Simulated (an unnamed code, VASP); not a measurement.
# PtSe2 in VASP and in the unnamed code

```
CELL_PARAMETERS angstrom
3.62873 0.00000 0.00000
-1.81437 3.14257 0.00000
0.00000 0.00000 30.06206
ATOMIC_POSITIONS crystal
Pt 0.00000 0.00000 0.29938
Se 0.33333 0.66667 0.34458
Se 0.66667 0.33333 0.25418
```

Change from the starting cell: hydrostatic strain -2.0%.

Alike in both runs: task single point; functional r2SCAN; k mesh 12 × 12 × 1; no spin polarisation.

```csv
,VASP,unnamed code
version,VASP 6.6.1,unnamed code
potentials or method,"VASP PAW PBE potentials, release 64 (Pt, Se)","plane waves, PAW"
plane-wave cutoff (eV),520,500
occupations,"gaussian, width 0.01 eV",fixed
valence electrons in the cell,22,50
```

|  | VASP | unnamed code | unnamed code less VASP |
| --- | --- | --- | --- |
| gap on the k mesh at the Fermi level (eV) | 1.49 | 1.49 | +0.008 |
| rms of the force components (eV/Å) | 0.006 | 0.000 | -0.0059 |

VASP's potentials were made for PBE, not for r2SCAN. Atom by atom the forces differ by 0.006 eV/Å (rms over components). VASP's potentials hold 22 valence electrons a cell and the unnamed code's 50, so a difference there can come from the potentials and not from the codes. The unnamed code's warnings: xc potential rough in thin density.

Spin-orbit coupling is off throughout.

Time and hardware:

|  | VASP | unnamed code |
| --- | --- | --- |
| wall time | not given | 13 s |
| run on | 1 core | 2 threads |
| processor | AMD EPYC 9R45 (Zen 5) | AMD EPYC 7R13 (Zen 3) |
| launch command | `mpirun -np 1 vasp_std > vasp.out` | `dft run input.yaml --threads 2 --pin off --max-ram 20275MiB --backend cpu --events-out ev --progress --plain --runs-dir out` |

Each run was timed once on a shared host, so it is rough. A time includes anything else that the run computed. The unnamed code was a development build. These times show the scale of the cost.
